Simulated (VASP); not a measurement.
# KCdCO3F in VASP: a series of runs

The runs below take KCdCO3F through single point, with PBE.

All numbers are computed with VASP 6.6.1; they aren't measurements. Logs are shortened: lines on timing, memory, paths and dates and some standing lists are left out, and cuts for length are marked.

## Step 1: The cell of the first run

The typed cell holds 7 atoms: a = 5.238 Å, b = 5.232 Å, c = 4.518 Å, α = 89.93°, β = 90.03°, γ = 119.93°.

## Step 2: Single point, PBE

File INCAR:

```
SYSTEM = KCdCO3F
PREC = Accurate
ENCUT = 520
EDIFF = 1E-6
ISMEAR = 0
SIGMA = 0.1
LREAL = .False.
LASPH = .True.
NELM = 100
ALGO = Normal
ISIF = 2
LWAVE = .False.
LCHARG = .False.
GGA = PE
NBANDS = 34
```

File KPOINTS:

```
Automatic mesh
0
Gamma
  4 4 4
  0 0 0
```

File POSCAR:

```
KCdCO3F
1.0
    5.2371880296     -0.0037549893      0.1120033643
   -2.6060970649      4.5360131073     -0.0865127174
   -0.0985595889      0.0356381792      4.5164523948
K Cd C O F
1 1 1 3 1
Direct
   -0.0012970438     -0.0094358271      0.0046671347
    0.6654257916      0.3241702836      0.5046706979
    0.3316664088      0.6571360140      0.5046586761
    0.2652256113      0.3829392646      0.5044696855
    0.1243492014      0.7240261380      0.5046335136
    0.6055535789      0.8643452415      0.5048695255
    0.6665479516      0.3244350670      0.0046924444
```

Potentials or basis: VASP PAW PBE potentials, release 64 (K_sv, Cd, C, O, F).

Launch:

```console
> cat potpaw_PBE.64/K_sv/POTCAR potpaw_PBE.64/Cd/POTCAR potpaw_PBE.64/C/POTCAR potpaw_PBE.64/O/POTCAR potpaw_PBE.64/F/POTCAR > POTCAR
> mpirun -np 1 vasp_std > vasp.out
```

OUTCAR:

```text
SYSTEM = KCdCO3F
   PREC = Accurate
   ENCUT = 520
   EDIFF = 1E-6
   ISMEAR = 0
   LREAL = .False.
   LASPH = .True.
   NELM = 100
   ISIF = 2
   GGA = PE

 ion  position               nearest neighbor table
   1  0.999  0.991  0.005-   2 3.77   2 3.77   2 3.77   2 3.78   2 3.78   2 3.78
   2  0.665  0.324  0.505-   7 2.26   7 2.26   4 2.27   6 2.27   5 2.27   1 3.77   1 3.77   1 3.77
                             1 3.78   1 3.78   1 3.78
   3  0.332  0.657  0.505-   4 1.30   5 1.30   6 1.30
   4  0.265  0.383  0.504-   3 1.30   2 2.27
   5  0.124  0.724  0.505-   3 1.30   2 2.27
   6  0.606  0.864  0.505-   3 1.30   2 2.27
   7  0.667  0.324  0.005-   2 2.26   2 2.26

  LATTYP: Found a triclinic cell.
 ALAT       =     5.2320781026
 B/A-ratio  =     1.0012057918
 C/A-ratio  =     0.8634558103
 COS(alpha) =     0.0004416196
 COS(beta)  =     0.0011753089
 COS(gamma) =     0.4989608030

  Lattice vectors:

 A1 = (  -2.6060970649,   4.5360131073,  -0.0865127174)
 A2 = (  -5.2371880296,   0.0037549893,  -0.1120033643)
 A3 = (  -0.0985595889,   0.0356381792,   4.5164523948)

Analysis of symmetry for initial positions (statically):
=====================================================================
 Subroutine PRICEL returns:
 Original cell was already a primitive cell.

 Routine SETGRP: Setting up the symmetry group for a
 triclinic supercell.

 Subroutine GETGRP returns: Found  1 space group operations
 (whereof  1 operations were pure point group operations)
 out of a pool of  2 trial point group operations.

The static configuration has the point symmetry C_1 .

Analysis of symmetry for dynamics (positions and initial velocities):
=====================================================================
 Subroutine PRICEL returns:
 Original cell was already a primitive cell.

 Routine SETGRP: Setting up the symmetry group for a
 triclinic supercell.

 Subroutine GETGRP returns: Found  1 space group operations
 (whereof  1 operations were pure point group operations)
 out of a pool of  2 trial point group operations.

The dynamic configuration has the point symmetry C_1 .

 Subroutine INISYM returns: Found  1 space group operations
 (whereof  1 operations are pure point group operations),
 and found     1 'primitive' translations

----------------------------------------------------------------------------------------

                                     Primitive cell

  volume of cell :     107.3042

  direct lattice vectors                    reciprocal lattice vectors
     5.237188030 -0.003754989  0.112003364     0.190950273  0.109770518  0.003300812
    -2.606097065  4.536013107 -0.086512717     0.000195247  0.220536984 -0.001735941
    -0.098559589  0.035638179  4.516452395    -0.004731630  0.001502194  0.221297609

  length of vectors
     5.238386900  5.232078103  4.517668238     0.220278162  0.220543903  0.221353285

  position of ions in fractional coordinates (direct lattice)
     0.998702956  0.990564173  0.004667135
     0.665425792  0.324170284  0.504670698
     0.331666409  0.657136014  0.504658676
     0.265225611  0.382939265  0.504469685
     0.124349201  0.724026138  0.504633514
     0.605553579  0.864345241  0.504869525
     0.666547952  0.324435067  0.004692444

  ion indices of the primitive-cell ions
   primitive index   ion index
                 1           1
                 2           2
                 3           3
                 4           4
                 5           5
                 6           6
                 7           7

----------------------------------------------------------------------------------------

 KPOINTS: Automatic mesh

Automatic generation of k-mesh.
 Grid dimensions read from file:
 generate k-points for:    4    4    4

 Generating k-lattice:

  Cartesian coordinates                     Fractional coordinates (reciprocal lattice)
     0.047737568  0.027442630  0.000825203     0.250000000  0.000000000  0.000000000
     0.000048812  0.055134246 -0.000433985    -0.000000000  0.250000000  0.000000000
    -0.001182908  0.000375548  0.055324402    -0.000000000 -0.000000000  0.250000000

  Length of vectors
     0.055069541  0.055135976  0.055338321

  Shift w.r.t. Gamma in fractional coordinates (k-lattice)
     0.000000000  0.000000000  0.000000000

 Subroutine IBZKPT returns following result:
 ===========================================

 Found     36 irreducible k-points:

 Following reciprocal coordinates:
            Coordinates               Weight
  0.000000  0.000000  0.000000      1.000000
  0.250000 -0.000000 -0.000000      2.000000
  0.500000 -0.000000 -0.000000      1.000000
 -0.000000  0.250000  0.000000      2.000000
  0.250000  0.250000 -0.000000      2.000000
  0.500000  0.250000 -0.000000      2.000000
[... 16 lines left out ...]
  0.000000 -0.250000  0.250000      2.000000
  0.250000 -0.250000  0.250000      2.000000
 [... further k-points ...]
   k-points           NKPTS =     36   k-points in BZ     NKDIM =     36   number of bands    NBANDS=     34
   number of dos      NEDOS =    301   number of ions     NIONS =      7
   total plane-waves  NPLWV =  57600
   dimension x,y,z NGX =    40 NGY =   40 NGZ =   36
   dimension x,y,z NGXF=    80 NGYF=   80 NGZF=   72
   ions per type =               1   1   1   3   1
   NGX,Y,Z   is equivalent  to a cutoff of  12.69, 12.71, 13.25 a.u.
   NGXF,Y,Z  is equivalent  to a cutoff of  25.39, 25.42, 26.50 a.u.
 SYSTEM =  KCdCO3F
   PREC   = accura    normal or accurate (medium, high low for compatibility)
   ISTART =      0    job   : 0-new  1-cont  2-samecut
   ICHARG =      2    charge: 1-file 2-atom 10-const
   ISPIN  =      1    spin polarized calculation?
   LNONCOLLINEAR =      F non collinear calculations
   LSORBIT =      F    spin-orbit coupling
   LASPH  =      T    aspherical Exc in radial PAW
   ENCUT  =  520.0 eV  38.22 Ry    6.18 a.u.   9.74  9.73  8.40*2*pi/ulx,y,z
   NELM   =    100;   NELMIN=  2; NELMDL= -5     # of ELM steps
   EDIFF  = 0.1E-05   stopping-criterion for ELM
   LREAL  =      F    real-space projection
   EDIFFG = 0.1E-04   stopping-criterion for IOM
   NSW    =      0    number of steps for IOM
   IBRION =     -1    ionic relax: 0-MD 1-quasi-New 2-CG
   NFREE  =      0    steps in history (QN), initial steepest desc. (CG)
   ISIF   =      2    stress and relaxation
   ISYM   =      2    0-nonsym 1-usesym 2-fastsym
   POTIM  = 0.5000    time-step for ionic-motion
   TEBEG  =    0.0;   TEEND  =   0.0 temperature during run
   PSTRESS=    0.0 pullay stress
   NELECT =      50.0000    total number of electrons
   NUPDOWN=      -1.0000    fix difference up-down
   EMIN   =  10.00;   EMAX   =-10.00  energy-range for DOS
   EFERMI =   0.00;   METHOD = LEGACY
   ISMEAR =     0;   SIGMA  =   0.10  broadening in eV -4-tet -1-fermi 0-gaus
   EFERMI_NEDOS =   21; number of points for ismear=-14 and -15
   IALGO  =     38    algorithm
   IMIX   =      4    mixing-type and parameters
     AMIX     =   0.40;   BMIX     =  1.00
     AMIX_MAG =   1.60;   BMIX_MAG =  1.00
  volume/ion in A,a.u.               =      15.33       103.45
  Fermi-wavevector in a.u.,A,eV,Ry     =   1.269188  2.398417 21.916778  1.610838
  Thomas-Fermi vector in A             =   2.402242
   LORBIT       =      0    0 simple, 1 ext, 2 COOP (PROOUT), +10 PAW based schemes
   GGA     = PE    functional components
   LHFCALC =     F    Hartree Fock is set to
   AEXX    =    0.0000 exact exchange contribution
   IVDW    =     0    specifies the selected vdW correction
   LEPSILON=     F    determine dielectric tensor
   LRPA    =     F    only Hartree local field effects (RPA)
 non-spin polarized calculation
 Gauss-broadening in eV      SIGMA  =   0.10
  energy-cutoff  :      520.00
  volume of cell :      107.30
 maximum number of plane-waves:      2920
 NGX is ok and might be reduce to    40

 number of electron      49.9999997 magnetization

 Free energy of the ion-electron system (eV)
  ---------------------------------------------------
  ext. energy  EPLUGINS =         0.00000000
  ---------------------------------------------------
  free energy    TOTEN  =       -40.07127213 eV

  energy without entropy =      -40.07127213  energy(sigma->0) =      -40.07127213

 E-fermi :  -0.1226     XC(G=0):  -8.9457

 val. band max:       -0.6262693267   @ k =   0.0000   0.2500   0.5000
 cond. band min:       2.4328841317   @ k =   0.0000   0.0000   0.0000
 fundamental gap:      3.0591534584
 Fermi energy:        -0.1225557291

 k-point     1 :       0.0000    0.0000    0.0000
  band No.  band energies     occupation
      1     -28.3600      2.00000
      2     -22.1862      2.00000
      3     -21.5542      2.00000
      4     -19.0205      2.00000
      5     -19.0186      2.00000
      6     -11.8820      2.00000
[... 26 lines left out ...]
     33       9.6210      0.00000
     34      10.1778      0.00000

 k-point     2 :       0.2500   -0.0000   -0.0000
  band No.  band energies     occupation
      1     -28.3591      2.00000
      2     -22.1661      2.00000
      3     -21.5612      2.00000
      4     -19.0483      2.00000
      5     -19.0217      2.00000
      6     -11.8866      2.00000
[... 26 lines left out ...]
     33       9.3340      0.00000
     34       9.6909      0.00000

 k-point     3 :       0.5000   -0.0000   -0.0000
  band No.  band energies     occupation
      1     -28.3582      2.00000
      2     -22.1451      2.00000
      3     -21.5691      2.00000
      4     -19.0769      2.00000
      5     -19.0238      2.00000
      6     -11.8908      2.00000
[... 26 lines left out ...]
     33       9.4463      0.00000
     34       9.7591      0.00000
[... 704 lines left out ...]
 k-point    23 :       0.0000   -0.2500    0.2500
  band No.  band energies     occupation
      1     -28.3569      2.00000
      2     -22.1628      2.00000
      3     -21.5318      2.00000
      4     -19.0494      2.00000
      5     -19.0196      2.00000
      6     -11.8892      2.00000
[... 26 lines left out ...]
     33       9.5673      0.00000
     34      10.0594      0.00000

 k-point    24 :       0.2500   -0.2500    0.2500
  band No.  band energies     occupation
      1     -28.3569      2.00000
      2     -22.1628      2.00000
      3     -21.5318      2.00000
      4     -19.0512      2.00000
      5     -19.0179      2.00000
      6     -11.8885      2.00000
[... 26 lines left out ...]
     33       9.5693      0.00000
     34      10.0618      0.00000

 [... further k-points ...]

------------------------ aborting loop because EDIFF is reached ----------------------------------------

  FORCE on cell =-STRESS in cart. coord.  units (eV):
  Direction    XX          YY          ZZ          XY          YZ          ZX
  --------------------------------------------------------------------------------------
  -------------------------------------------------------------------------------------
  Total        0.6032110      0.6455050      0.3831661     -0.0164364     -0.0123840      0.0094252
  in kB        9.0066443      9.6381429      5.7211177     -0.2454140     -0.1849082      0.1407289
  external PRESSURE =       8.1219683 kB  Pullay stress =       0.0000000 kB

 VOLUME and BASIS-vectors are now :
 -----------------------------------------------------------------------------
  energy-cutoff  :      520.00
  volume of cell :      107.30
      direct lattice vectors                 reciprocal lattice vectors
     5.237188030 -0.003754989  0.112003364     0.190950273  0.109770518  0.003300812
    -2.606097065  4.536013107 -0.086512717     0.000195247  0.220536984 -0.001735941
    -0.098559589  0.035638179  4.516452395    -0.004731630  0.001502194  0.221297609

 POSITION                                       TOTAL-FORCE (eV/Angst)
 -----------------------------------------------------------------------------------
      2.64843      4.48963      0.04724        -0.001927      0.000433      0.000080
      2.59040      1.48593      2.32581         0.001580      0.001667      0.000606
     -0.02530      2.99752      2.25956         0.000194      0.005005     -0.000007
      0.34134      1.75400      2.27499         0.026562     -0.232833      0.002165
     -1.28538      3.30171      2.23044        -0.199869      0.087255     -0.004642
      0.86907      3.93640      2.27327         0.174640      0.138289      0.003137
      2.64487      1.46931      0.06778        -0.001180      0.000184     -0.001338
 -----------------------------------------------------------------------------------
    total drift:                                0.001742     -0.000191     -0.000694

  FREE ENERGIE OF THE ION-ELECTRON SYSTEM (eV)
  ---------------------------------------------------
  free  energy   TOTEN  =       -40.0712721320 eV

  energy  without entropy=      -40.0712721320  energy(sigma->0) =      -40.07127213
```

It took 80 s on 1 thread of AMD EPYC 9R45 (Zen 5), shared host; peak memory 0.28 GiB.

Results:

```
Free energy            : -40.0713 eV
Pressure               : 0.8 GPa
Largest force          : 0.234 eV/Å
Band gap on the k mesh : 3.06 eV (least direct gap 3.75 eV)
```

Forces in eV/Å, atoms in the order of the input:
```
K   -0.002  0.000  0.000
Cd   0.002  0.002  0.001
C    0.000  0.005  0.000
O    0.027 -0.233  0.002
O   -0.200  0.087 -0.005
O    0.175  0.138  0.003
F   -0.001  0.000 -0.001
```

A k mesh can miss the band edges. As with any semilocal functional, this PBE gap is likely too small.

## Step 3: Single point, PBE

File INCAR:

```
SYSTEM = KCdCO3F
  ALGO = Normal
  EDIFF = 1E-6
  ENCUT = 520
  GGA = PE
  ISIF = 2
  ISMEAR = 0
  LASPH = .True.
  LCHARG = .False.
  LREAL = .False.
  LWAVE = .False.
  NBANDS = 34
  NELM = 100
  PREC = Accurate
  SIGMA = 0.02
```

File KPOINTS:

```
k-points
0
Gamma
  6 6 6
  0 0 0
```

File POSCAR:

```
KCdCO3F
1.0
    5.2305973779     -0.0083751911      0.1129821538
   -2.6067743591      4.5347931117     -0.0894015576
   -0.0980068225      0.0334254754      4.5343297350
K Cd C O F
1 1 1 3 1
Direct
   -0.0013237550     -0.0093926531      0.0046667522
    0.6653631556      0.3239634466      0.5046655017
    0.3319982522      0.6572635711      0.5046659677
    0.2651560192      0.3828794834      0.5046521733
    0.1244872590      0.7241326723      0.5046654794
    0.6063567267      0.8647741676      0.5046803443
    0.6654338420      0.3239954936      0.0046654592
```

Potentials or basis: VASP PAW PBE potentials, release 64 (K_sv, Cd, C, O, F).

Launch:

```console
> cat potpaw_PBE.64/K_sv/POTCAR potpaw_PBE.64/Cd/POTCAR potpaw_PBE.64/C/POTCAR potpaw_PBE.64/O/POTCAR potpaw_PBE.64/F/POTCAR > POTCAR
> mpirun -np 1 vasp_std > vasp.out
```

OUTCAR:

```text
SYSTEM = KCdCO3F
   EDIFF = 1E-6
   ENCUT = 520
   GGA = PE
   ISIF = 2
   ISMEAR = 0
   LASPH = .True.
   LREAL = .False.
   NELM = 100
   PREC = Accurate

 ion  position               nearest neighbor table
   1  0.999  0.991  0.005-   2 3.78   2 3.78   2 3.78   2 3.78   2 3.78   2 3.78
   2  0.665  0.324  0.505-   4 2.26   6 2.26   5 2.26   7 2.27   7 2.27   1 3.78   1 3.78   1 3.78
                             1 3.78   1 3.78   1 3.78
   3  0.332  0.657  0.505-   5 1.30   4 1.30   6 1.30
   4  0.265  0.383  0.505-   3 1.30   2 2.26
   5  0.124  0.724  0.505-   3 1.30   2 2.26
   6  0.606  0.865  0.505-   3 1.30   2 2.26
   7  0.665  0.324  0.005-   2 2.27   2 2.27
[... 1100 lines left out ...]
  Total        0.6473946      0.6481747      0.1779298     -0.0008468     -0.0040614      0.0104468
  in kB        9.6478770      9.6595012      2.6516211     -0.0126189     -0.0605259      0.1556840
  external PRESSURE =       7.3196664 kB  Pullay stress =       0.0000000 kB

 VOLUME and BASIS-vectors are now :
 -----------------------------------------------------------------------------
  energy-cutoff  :      520.00
  volume of cell :      107.51
      direct lattice vectors                 reciprocal lattice vectors
     5.230597378 -0.008375191  0.112982154     0.191287134  0.110024760  0.003323493
    -2.606774359  4.534793112 -0.089401558     0.000388359  0.220708560 -0.001618591
    -0.098006822  0.033425475  4.534329735    -0.004758655  0.001610129  0.220425037

 POSITION                                       TOTAL-FORCE (eV/Angst)
 -----------------------------------------------------------------------------------
      2.64093      4.48399      0.04543        -0.000241      0.000053      0.000139
      2.58629      1.48040      2.33453         0.000261     -0.000136      0.000208
     -0.02625      2.99464      2.26707        -0.000164      0.000165      0.000144
      0.33938      1.75093      2.28399         0.029564     -0.231298      0.002356
     -1.28597      3.29962      2.23765        -0.215291      0.089815     -0.005430
      0.86787      3.93336      2.27958         0.185623      0.141523      0.002984
      2.63558      1.46384      0.06737         0.000248     -0.000120     -0.000402
 -----------------------------------------------------------------------------------
    total drift:                                0.001673     -0.000199     -0.000987

  FREE ENERGIE OF THE ION-ELECTRON SYSTEM (eV)
  ---------------------------------------------------
  free  energy   TOTEN  =       -40.0722192712 eV

  energy  without entropy=      -40.0722192712  energy(sigma->0) =      -40.07221927
```

OSZICAR:

```text
N       E                     dE             d eps       ncg     rms          rms(c)
DAV:   1     0.398474286542E+03    0.39847E+03   -0.26594E+04  7616   0.142E+03
DAV:   2    -0.172651076383E+02   -0.41574E+03   -0.39944E+03  8954   0.376E+02
DAV:   3    -0.440789382602E+02   -0.26814E+02   -0.26644E+02  9318   0.982E+01
DAV:   4    -0.448836757394E+02   -0.80474E+00   -0.80353E+00 12452   0.134E+01
DAV:   5    -0.448890599086E+02   -0.53842E-02   -0.53819E-02  9620   0.110E+00    0.148E+01
DAV:   6    -0.400962112181E+02    0.47928E+01   -0.15534E+01  9332   0.419E+01    0.862E+00
DAV:   7    -0.401078466460E+02   -0.11635E-01   -0.20575E+00  8704   0.922E+00    0.540E+00
DAV:   8    -0.400861838202E+02    0.21663E-01   -0.47036E-01  9162   0.430E+00    0.104E+00
DAV:   9    -0.400708134918E+02    0.15370E-01   -0.13882E-01  9720   0.276E+00    0.434E-01
DAV:  10    -0.400714625043E+02   -0.64901E-03   -0.15346E-02  8532   0.993E-01    0.186E-01
DAV:  11    -0.400718151129E+02   -0.35261E-03   -0.12088E-03  8616   0.210E-01    0.775E-02
DAV:  12    -0.400721749747E+02   -0.35986E-03   -0.33696E-04  8302   0.127E-01    0.301E-02
DAV:  13    -0.400722174964E+02   -0.42522E-04   -0.51706E-05  8614   0.730E-02    0.711E-03
DAV:  14    -0.400722190734E+02   -0.15770E-05   -0.69880E-06  8422   0.193E-02    0.442E-03
DAV:  15    -0.400722192712E+02   -0.19776E-06   -0.55217E-07  6358   0.601E-03
   1 F= -.40072219E+02 E0= -.40072219E+02  d E =-.106631E-50
```

stdout:

```text
POSCAR found type information on POSCAR K CdC O F
 POSCAR found :  5 types and       7 ions
 scaLAPACK will be used
 LDA part: xc-table for (Slater+PW92), standard interpolation
 POSCAR, INCAR and KPOINTS ok, starting setup
 FFT: planning ... GRIDC
 FFT: planning ... GRID_SOFT
 FFT: planning ... GRID
 WAVECAR not read
 entering main loop
```

Run time: 4.3 min. Hardware: 1 thread of AMD EPYC 9R45 (Zen 5), shared host; peak memory 0.5 GiB.

What came out:

- Free energy: -40.0722 eV
- Pressure: 0.7 GPa
- Largest force: 0.233 eV/Å
- Band gap on the k mesh: 3.06 eV (least direct gap 3.75 eV)

Forces on the atoms (eV/Å):
```
K    0.000  0.000  0.000
Cd   0.000  0.000  0.000
C    0.000  0.000  0.000
O    0.030 -0.231  0.002
O   -0.215  0.090 -0.005
O    0.186  0.142  0.003
F    0.000  0.000  0.000
```

Stress tensor (GPa, compression positive):
```
 0.96  0.00  0.02
 0.00  0.97 -0.01
 0.02 -0.01  0.27
```

A k mesh can miss the band edges.
